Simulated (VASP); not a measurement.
# Tl (P6_3/mmc) in VASP: notebook

Tl is run at these levels: PBE; tasks: single point, relaxation of cell and atoms.

All numbers are computed with VASP 6.6.1; they aren't measurements. Logs are shortened: lines on timing, memory, paths and dates and some standing lists are left out, and cuts for length are marked.

### 1 The cell of the first run

The structure is hexagonal, space group P6_3/mmc (No. 194). Conventional cell: a = 3.540 Å, b = 3.540 Å, c = 11.489 Å, α = 90.00°, β = 90.00°, γ = 120.00°. Within 4.6 Å of Tl (site symmetry -3m) lie 12 Tl at 3.53 to 3.54 Å. Tl (site symmetry -6m2) has 12 Tl at 3.53 to 3.54 Å within 4.6 Å.

### 2 Single point, PBE

The input, INCAR:

```
SYSTEM = Tl
  PREC = Accurate
  ENCUT = 520
  EDIFF = 1E-6
  ISMEAR = 0
  SIGMA = 0.1
  LREAL = .False.
  LASPH = .True.
  NELM = 100
  ALGO = Fast
  ISIF = 2
  LWAVE = .False.
  LCHARG = .False.
  GGA = PE
  NBANDS = 34
```

The input, KPOINTS:

```
regular mesh
0
Gamma
  12 12 4
  0 0 0
```

The input, POSCAR:

```
Tl
1.0
    3.5400812530      0.0000000000      0.0000000000
   -1.7700406265      3.0658002966      0.0000000000
    0.0000000000      0.0000000000     11.4892255884
Tl
4
Direct
    0.0000000000      0.0000000000      0.0000000000
    0.0000000000      0.0000000000      0.5000000000
    0.3333333333      0.6666666667      0.2500000000
    0.6666666667      0.3333333333      0.7500000000
```

Potentials or basis: VASP PAW PBE potentials, release 64 (Tl_d).

Started as:

```bash
cat potpaw_PBE.64/Tl_d/POTCAR > POTCAR
mpirun -np 1 vasp_std > vasp.out
```

OUTCAR:

```text
SYSTEM = Tl
   PREC = Accurate
   ENCUT = 520
   EDIFF = 1E-6
   ISMEAR = 0
   LREAL = .False.
   LASPH = .True.
   NELM = 100
   ISIF = 2
   GGA = PE

 ion  position               nearest neighbor table
   1  0.000  0.000  0.000-   3 3.53   4 3.53   4 3.53   3 3.53   4 3.53   3 3.53
   2  0.000  0.000  0.500-   3 3.53   4 3.53   4 3.53   3 3.53   4 3.53   3 3.53
   3  0.333  0.667  0.250-   1 3.53   2 3.53   1 3.53   2 3.53   1 3.53   2 3.53
   4  0.667  0.333  0.750-   1 3.53   2 3.53   1 3.53   2 3.53   1 3.53   2 3.53

  LATTYP: Found a hexagonal cell.
 ALAT       =     3.5400812530
 C/A-ratio  =     3.2454694588

  Lattice vectors:

 A1 = (   3.5400812530,   0.0000000000,   0.0000000000)
 A2 = (  -1.7700406265,   3.0658002966,   0.0000000000)
 A3 = (   0.0000000000,   0.0000000000,  11.4892255884)

Analysis of symmetry for initial positions (statically):
=====================================================================
 Subroutine PRICEL returns:
 Original cell was already a primitive cell.

 Routine SETGRP: Setting up the symmetry group for a
 hexagonal supercell.

 Subroutine GETGRP returns: Found 24 space group operations
 (whereof 12 operations were pure point group operations)
 out of a pool of 24 trial point group operations.

The static configuration has the point symmetry D_3d.
 The point group associated with its full space group is D_6h.

Analysis of symmetry for dynamics (positions and initial velocities):
=====================================================================
 Subroutine PRICEL returns:
 Original cell was already a primitive cell.

 Routine SETGRP: Setting up the symmetry group for a
 hexagonal supercell.

 Subroutine GETGRP returns: Found 24 space group operations
 (whereof 12 operations were pure point group operations)
 out of a pool of 24 trial point group operations.

The dynamic configuration has the point symmetry D_3d.
 The point group associated with its full space group is D_6h.

 Subroutine INISYM returns: Found 24 space group operations
 (whereof 12 operations are pure point group operations),
 and found     1 'primitive' translations

----------------------------------------------------------------------------------------

                                     Primitive cell

  volume of cell :     124.6947

  direct lattice vectors                    reciprocal lattice vectors
     3.540081253  0.000000000  0.000000000     0.282479392  0.163089553  0.000000000
    -1.770040626  3.065800297  0.000000000     0.000000000  0.326179106  0.000000000
     0.000000000  0.000000000 11.489225588     0.000000000  0.000000000  0.087038068

  length of vectors
     3.540081253  3.540081253 11.489225588     0.326179106  0.326179106  0.087038068

  position of ions in fractional coordinates (direct lattice)
     0.000000000  0.000000000  0.000000000
     0.000000000  0.000000000  0.500000000
     0.333333333  0.666666667  0.250000000
     0.666666667  0.333333333  0.750000000

  ion indices of the primitive-cell ions
   primitive index   ion index
                 1           1
                 2           2
                 3           3
                 4           4

----------------------------------------------------------------------------------------

 KPOINTS: regular mesh

Automatic generation of k-mesh.
 Grid dimensions read from file:
 generate k-points for:   12   12    4

 Generating k-lattice:

  Cartesian coordinates                     Fractional coordinates (reciprocal lattice)
     0.023539949  0.013590796  0.000000000     0.083333333  0.000000000  0.000000000
     0.000000000  0.027181592  0.000000000     0.000000000  0.083333333  0.000000000
     0.000000000  0.000000000  0.021759517     0.000000000  0.000000000  0.250000000

  Length of vectors
     0.027181592  0.027181592  0.021759517

  Shift w.r.t. Gamma in fractional coordinates (k-lattice)
     0.000000000  0.000000000  0.000000000

 Subroutine IBZKPT returns following result:
 ===========================================

 Found     57 irreducible k-points:

 Following reciprocal coordinates:
            Coordinates               Weight
  0.000000  0.000000  0.000000      1.000000
  0.083333 -0.000000  0.000000      6.000000
  0.166667 -0.000000  0.000000      6.000000
  0.250000  0.000000  0.000000      6.000000
  0.333333  0.000000  0.000000      6.000000
  0.416667 -0.000000  0.000000      6.000000
[... 16 lines left out ...]
  0.250000  0.000000  0.250000     12.000000
  0.333333  0.000000  0.250000     12.000000
 [... further k-points ...]
   k-points           NKPTS =     57   k-points in BZ     NKDIM =     57   number of bands    NBANDS=     34
   number of dos      NEDOS =    301   number of ions     NIONS =      4
   total plane-waves  NPLWV =  70560
   dimension x,y,z NGX =    28 NGY =   28 NGZ =   90
   dimension x,y,z NGXF=    56 NGYF=   56 NGZF=  180
   ions per type =               4
   NGX,Y,Z   is equivalent  to a cutoff of  13.15, 13.15, 13.02 a.u.
   NGXF,Y,Z  is equivalent  to a cutoff of  26.30, 26.30, 26.05 a.u.
 SYSTEM =  Tl
   PREC   = accura    normal or accurate (medium, high low for compatibility)
   ISTART =      0    job   : 0-new  1-cont  2-samecut
   ICHARG =      2    charge: 1-file 2-atom 10-const
   ISPIN  =      1    spin polarized calculation?
   LNONCOLLINEAR =      F non collinear calculations
   LSORBIT =      F    spin-orbit coupling
   LASPH  =      T    aspherical Exc in radial PAW
   ENCUT  =  520.0 eV  38.22 Ry    6.18 a.u.   6.58  6.58 21.36*2*pi/ulx,y,z
   NELM   =    100;   NELMIN=  2; NELMDL= -5     # of ELM steps
   EDIFF  = 0.1E-05   stopping-criterion for ELM
   LREAL  =      F    real-space projection
   EDIFFG = 0.1E-04   stopping-criterion for IOM
   NSW    =      0    number of steps for IOM
   IBRION =     -1    ionic relax: 0-MD 1-quasi-New 2-CG
   NFREE  =      0    steps in history (QN), initial steepest desc. (CG)
   ISIF   =      2    stress and relaxation
   ISYM   =      2    0-nonsym 1-usesym 2-fastsym
   POTIM  = 0.5000    time-step for ionic-motion
   TEBEG  =    0.0;   TEEND  =   0.0 temperature during run
   PSTRESS=    0.0 pullay stress
   NELECT =      52.0000    total number of electrons
   NUPDOWN=      -1.0000    fix difference up-down
   EMIN   =  10.00;   EMAX   =-10.00  energy-range for DOS
   EFERMI =   0.00;   METHOD = LEGACY
   ISMEAR =     0;   SIGMA  =   0.10  broadening in eV -4-tet -1-fermi 0-gaus
   EFERMI_NEDOS =   21; number of points for ismear=-14 and -15
   IALGO  =     68    algorithm
   IMIX   =      4    mixing-type and parameters
     AMIX     =   0.40;   BMIX     =  1.00
     AMIX_MAG =   1.60;   BMIX_MAG =  1.00
  volume/ion in A,a.u.               =      31.17       210.37
  Fermi-wavevector in a.u.,A,eV,Ry     =   1.223094  2.311313 20.353772  1.495960
  Thomas-Fermi vector in A             =   2.358218
   LORBIT       =      0    0 simple, 1 ext, 2 COOP (PROOUT), +10 PAW based schemes
   GGA     = PE    functional components
   LHFCALC =     F    Hartree Fock is set to
   AEXX    =    0.0000 exact exchange contribution
   IVDW    =     0    specifies the selected vdW correction
   LEPSILON=     F    determine dielectric tensor
   LRPA    =     F    only Hartree local field effects (RPA)
 non-spin polarized calculation
 RMM-DIIS sequential band-by-band and
 Gauss-broadening in eV      SIGMA  =   0.10
  energy-cutoff  :      520.00
  volume of cell :      124.69
 maximum number of plane-waves:      3426
 NGX is ok and might be reduce to    28
   NGX = 13   NGY = 13   NGZ = 43

 number of electron      52.0000000 magnetization

 Free energy of the ion-electron system (eV)
  ---------------------------------------------------
  ext. energy  EPLUGINS =         0.00000000
  ---------------------------------------------------
  free energy    TOTEN  =        -8.82825774 eV

  energy without entropy =       -8.81358250  energy(sigma->0) =       -8.82092012

 E-fermi :   5.7165     XC(G=0):  -9.7674

 val. band max:        5.7149816711   @ k =   0.4167   0.1667   0.2500
 cond. band min:       5.7321877514   @ k =   0.4167  -0.0000   0.5000
 fundamental gap:      0.0172060803
 Fermi energy:         5.7165150988

 k-point     1 :       0.0000    0.0000    0.0000
  band No.  band energies     occupation
      1      -5.9428      2.00000
      2      -5.8601      2.00000
      3      -5.8448      2.00000
      4      -5.8080      2.00000
      5      -5.8080      2.00000
      6      -5.7969      2.00000
[... 26 lines left out ...]
     33      14.1679      0.00000
     34      15.2141      0.00000

 k-point     2 :       0.0833   -0.0000    0.0000
  band No.  band energies     occupation
      1      -5.9234      2.00000
      2      -5.8496      2.00000
      3      -5.8467      2.00000
      4      -5.8115      2.00000
      5      -5.7969      2.00000
      6      -5.7921      2.00000
[... 26 lines left out ...]
     33      13.8298      0.00000
     34      14.2544      0.00000

 k-point     3 :       0.1667   -0.0000    0.0000
  band No.  band energies     occupation
      1      -5.9125      2.00000
      2      -5.8612      2.00000
      3      -5.8602      2.00000
      4      -5.7999      2.00000
      5      -5.7957      2.00000
      6      -5.7780      2.00000
[... 26 lines left out ...]
     33      13.0578      0.00000
     34      13.0761      0.00000
[... 704 lines left out ...]
 k-point    23 :       0.2500    0.0000    0.2500
  band No.  band energies     occupation
      1      -5.9552      2.00000
      2      -5.9194      2.00000
      3      -5.8680      2.00000
      4      -5.8250      2.00000
      5      -5.8093      2.00000
      6      -5.7635      2.00000
[... 26 lines left out ...]
     33      11.6759      0.00000
     34      12.9652      0.00000

 k-point    24 :       0.3333    0.0000    0.2500
  band No.  band energies     occupation
      1      -6.0067      2.00000
      2      -5.9584      2.00000
      3      -5.9081      2.00000
      4      -5.8855      2.00000
      5      -5.8568      2.00000
      6      -5.8042      2.00000
[... 26 lines left out ...]
     33      11.3953      0.00000
     34      12.3138      0.00000

 [... further k-points ...]

------------------------ aborting loop because EDIFF is reached ----------------------------------------

  FORCE on cell =-STRESS in cart. coord.  units (eV):
  Direction    XX          YY          ZZ          XY          YZ          ZX
  --------------------------------------------------------------------------------------
  -------------------------------------------------------------------------------------
  Total       -0.0280396     -0.0280396     -0.1058091      0.0000000      0.0000000     -0.0000000
  in kB       -0.3602751     -0.3602751     -1.3595206      0.0000000      0.0000000     -0.0000000
  external PRESSURE =      -0.6933569 kB  Pullay stress =       0.0000000 kB

 VOLUME and BASIS-vectors are now :
 -----------------------------------------------------------------------------
  energy-cutoff  :      520.00
  volume of cell :      124.69
      direct lattice vectors                 reciprocal lattice vectors
     3.540081253  0.000000000  0.000000000     0.282479392  0.163089553  0.000000000
    -1.770040626  3.065800297  0.000000000     0.000000000  0.326179106  0.000000000
     0.000000000  0.000000000 11.489225588     0.000000000  0.000000000  0.087038068

 POSITION                                       TOTAL-FORCE (eV/Angst)
 -----------------------------------------------------------------------------------
      0.00000      0.00000      0.00000        -0.000000      0.000000     -0.000000
      0.00000      0.00000      5.74461        -0.000000      0.000000     -0.000000
     -0.00000      2.04387      2.87231        -0.000000      0.000000      0.000000
      1.77004      1.02193      8.61692         0.000000     -0.000000     -0.000000
 -----------------------------------------------------------------------------------
    total drift:                                0.000000     -0.000000      0.000000

  FREE ENERGIE OF THE ION-ELECTRON SYSTEM (eV)
  ---------------------------------------------------
  free  energy   TOTEN  =        -8.8282577449 eV

  energy  without entropy=       -8.8135824954  energy(sigma->0) =       -8.82092012
```

It took 3.3 min on 1 thread of Intel Xeon Platinum 8259CL at 2.50GHz (Skylake/Cascade Lake), shared host; peak memory 0.34 GiB.

What came out:

```yaml
Free_energy: -8.8283 eV
Pressure: -0.1 GPa
Band_gap_on_the_k_mesh: zero (bands 26 and 27 overlap by 3.99 eV)
```

Caveat: spin-orbit coupling is left out, which moves the levels of the heavy elements.

### 3 Relaxation of cell and atoms, PBE

This run uses another cell than the first one, of 30.85 Å³/atom.

The input, INCAR:

```
SYSTEM = Tl
PREC = Accurate
ENCUT = 600
EDIFF = 1E-6
ISMEAR = 0
SIGMA = 0.1
LREAL = .FALSE.
LASPH = .TRUE.
NELM = 60
ALGO = Fast
ISIF = 3
LWAVE = .FALSE.
LCHARG = .FALSE.
GGA = PE
IBRION = 2
NSW = 80
EDIFFG = -0.01
```

The input, KPOINTS:

```
Automatic mesh
0
G
  12 12 4
  0 0 0
```

The input, POSCAR:

```
Tl
1.0
    3.4862626858      0.0000000000      0.0000000000
   -1.7431313429      3.0191920502      0.0000000000
    0.0000000000      0.0000000000     11.7241525092
Tl
4
Direct
    0.0000000000      0.0000000000      0.0000000000
    0.0000000000      0.0000000000      0.5000000000
    0.3333333333      0.6666666667      0.2500000000
    0.6666666667      0.3333333333      0.7500000000
```

Potentials or basis: VASP PAW PBE potentials, release 64 (Tl_d).

Started as:

```bash
cat potpaw_PBE.64/Tl_d/POTCAR > POTCAR
mpirun -np 1 vasp_std > vasp.out
```

Wall time 33 min (1 thread of Intel Xeon Platinum 8259CL at 2.50GHz (Skylake/Cascade Lake), shared host); peak memory 0.39 GiB.

Results (log left out):

```
Free energy                           : -8.8280 eV
Relaxed volume                        : 31.20 Å³/atom
Relaxed cell                          : a = 3.546 Å, b = 3.546 Å, c = 11.463 Å, α = 90.00°, β = 90.00°, γ = 120.00°
Space group after relaxing (to 0.1 Å) : P6_3/mmc (No. 194)
Energy gained by relaxing             : 2.3 meV/atom
Ionic steps                           : 10
Pressure after relaxing               : 0.0 GPa
Band gap on the k mesh                : zero (bands 26 and 27 overlap by 4.02 eV)
```

Step by step:
```csv
step,energy change (eV),largest force (eV/Å),pressure (GPa),volume (Å³)
1,0.0000,0.0000,0.29,123.40
2,-0.0033,0.0000,0.01,124.39
3,-0.0042,0.0000,-0.07,124.84
4,-0.0051,0.0000,-0.30,125.74
5,-0.0074,0.0000,-0.19,125.55
6,-0.0090,0.0000,-0.12,125.29
7,-0.0092,0.0000,-0.10,125.18
8,-0.0092,0.0000,-0.08,125.15
9,-0.0092,0.0000,-0.08,125.17
10,-0.0093,0.0000,0.01,124.82
```

Final structure:
```yaml
crystal:
  lattice:
    - [3.54591, 0.00000, 0.00000]
    - [-1.77296, 3.07085, 0.00000]
    - [0.00000, 0.00000, 11.46262]
  atoms:
    - { symbol: Tl, position: [0.00000, 0.00000, 0.00000] }
    - { symbol: Tl, position: [0.00000, 0.00000, 0.50000] }
    - { symbol: Tl, position: [0.33333, 0.66667, 0.25000] }
    - { symbol: Tl, position: [0.66667, 0.33333, 0.75000] }
```

Levels at points of the mesh, in eV from the Fermi level:
```csv
k point,band 22,band 23,band 24,band 25,band 26,band 27,band 28,band 29,band 30,band 31
"(0.00, 0.00, 0.00)",-8.21,-8.19,-5.26,-2.54,2.91,2.92,7.52,7.52,8.40,8.40
"(0.50, 0.00, 0.00)",-5.18,-4.78,-4.13,-2.37,-2.07,-0.32,0.14,1.81,2.72,3.79
"(0.00, 0.00, 0.50)",-9.17,-6.63,-6.63,-0.54,-0.54,6.87,6.87,7.77,7.77,7.77
"(0.50, 0.00, 0.50)",-5.40,-4.53,-4.53,-1.65,-1.65,-0.97,-0.97,3.31,3.31,4.18
```

Caveat: spin-orbit coupling is left out, which moves the levels of the heavy elements.

The gap in the log of VASP goes by the Fermi energy; the results here count the filled bands.